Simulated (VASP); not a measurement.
The system is NaH.

```
CELL_PARAMETERS angstrom
3.03035 0.00000 0.00000
-1.51517 2.62436 0.00000
0.00000 0.00000 4.94855
ATOMIC_POSITIONS crystal
Na 0.33333 0.66667 0.00000
Na 0.66667 0.33333 0.50000
H 0.33333 0.66667 0.37500
H 0.66667 0.33333 0.87500
```

```yaml
Program: VASP 6.6.1
Task: relaxation of cell and atoms
Functional: PBE
Potentials_or_basis: VASP PAW PBE potentials, release 64 (Na_sv, H)
Cutoff: 1130 eV
k_mesh: 12 × 12 × 6
Occupations: fermi-dirac, width 0.02 eV
Spin: no spin polarisation
```

At the start: pressure 30.3 GPa; volume 9.84 Å³/atom.

Task: How do energy, volume and symmetry change on relaxing?

Result: Over 36 steps the energy falls by 464.5 meV/atom and the volume is 16.15 Å³/atom (+64.1 %); space group P6_3mc (No. 186, to 0.1 Å) before, P6_3/mmc (No. 194, to 0.1 Å).

Step by step:
| step | energy change (eV) | largest force (eV/Å) | pressure (GPa) | volume (Å³) |
| --- | --- | --- | --- | --- |
| 1 | 0.0000 | 0.0322 | 30.34 | 39.35 |
| 2 | -1.3310 | 0.0492 | 9.96 | 50.95 |
| 3 | -1.7148 | 0.0464 | 3.31 | 60.86 |
| 4 | -1.6574 | 0.0282 | -3.58 | 84.38 |
| 5 | -1.8079 | 0.0395 | 0.28 | 69.68 |
| 6 | -1.8088 | 0.0388 | 0.02 | 70.64 |
| 7 | -1.8085 | 0.0381 | -0.19 | 71.39 |
| 8 | -1.8095 | 0.0380 | -0.12 | 71.11 |
| 9 | -1.8117 | 0.0390 | 0.09 | 70.27 |
| 10 | -1.8115 | 0.0477 | 0.52 | 68.60 |
| 11 | -1.8123 | 0.0430 | 0.31 | 69.43 |
| 12 | -1.8134 | 0.0384 | 0.26 | 69.55 |
| 13 | -1.8160 | 0.0259 | 0.13 | 69.89 |
| 14 | -1.8178 | 0.0090 | -0.18 | 70.55 |
| 15 | -1.8185 | 0.0030 | -0.08 | 70.03 |
| 16 | -1.8188 | 0.0032 | 0.04 | 69.44 |
| 17 | -1.8188 | 0.0041 | 0.06 | 69.34 |
| 18 | -1.8192 | 0.0021 | 0.06 | 69.14 |
| 19 | -1.8207 | 0.0241 | 0.01 | 68.52 |
| 20 | -1.8260 | 0.0810 | -0.09 | 67.15 |
| 21 | -1.8191 | 0.1434 | 0.01 | 63.87 |
| 22 | -1.8256 | 0.1252 | -0.10 | 66.41 |
| 23 | -1.8274 | 0.1591 | -0.11 | 65.19 |
| 24 | -1.8270 | 0.1612 | -0.10 | 65.01 |
| 25 | -1.8378 | 0.1240 | -0.03 | 64.89 |
| 26 | -1.8503 | 0.0572 | 0.21 | 64.58 |
| 27 | -1.8508 | 0.0466 | 0.27 | 64.50 |
| 28 | -1.8524 | 0.0413 | 0.05 | 64.97 |
| 29 | -1.8534 | 0.0337 | -0.29 | 65.72 |
| 30 | -1.8548 | 0.0291 | -0.26 | 65.55 |
| 31 | -1.8577 | 0.0116 | -0.15 | 65.04 |
| 32 | -1.8531 | 0.0516 | 0.18 | 64.01 |
| 33 | -1.8580 | 0.0038 | -0.10 | 64.85 |
| 34 | -1.8581 | 0.0001 | -0.08 | 64.78 |
| 35 | -1.8581 | 0.0013 | 0.05 | 64.51 |
| 36 | -1.8581 | 0.0009 | 0.00 | 64.60 |

Final structure:
```yaml
crystal:
  lattice:
    - [3.90539, 0.00000, 0.00000]
    - [-1.95270, 3.38217, 0.00000]
    - [0.00000, 0.00000, 4.89060]
  atoms:
    - { symbol: Na, position: [0.33333, 0.66667, 0.93779] }
    - { symbol: Na, position: [0.66667, 0.33333, 0.43779] }
    - { symbol: H, position: [0.33333, 0.66667, 0.43721] }
    - { symbol: H, position: [0.66667, 0.33333, 0.93721] }
```

Caveat: the volume moved by over 15 % at a fixed basis, so the end points are rough; the structure was generated, so it needn't be the stable form of NaH.

The PBE cell relaxation behind this (4 atoms in its input) took 33 min (wall time) on one MPI rank of Intel Xeon Platinum 8488C (Sapphire Rapids). The command was `mpirun -np 1 vasp_std > vasp.out`. The host was shared with other jobs.
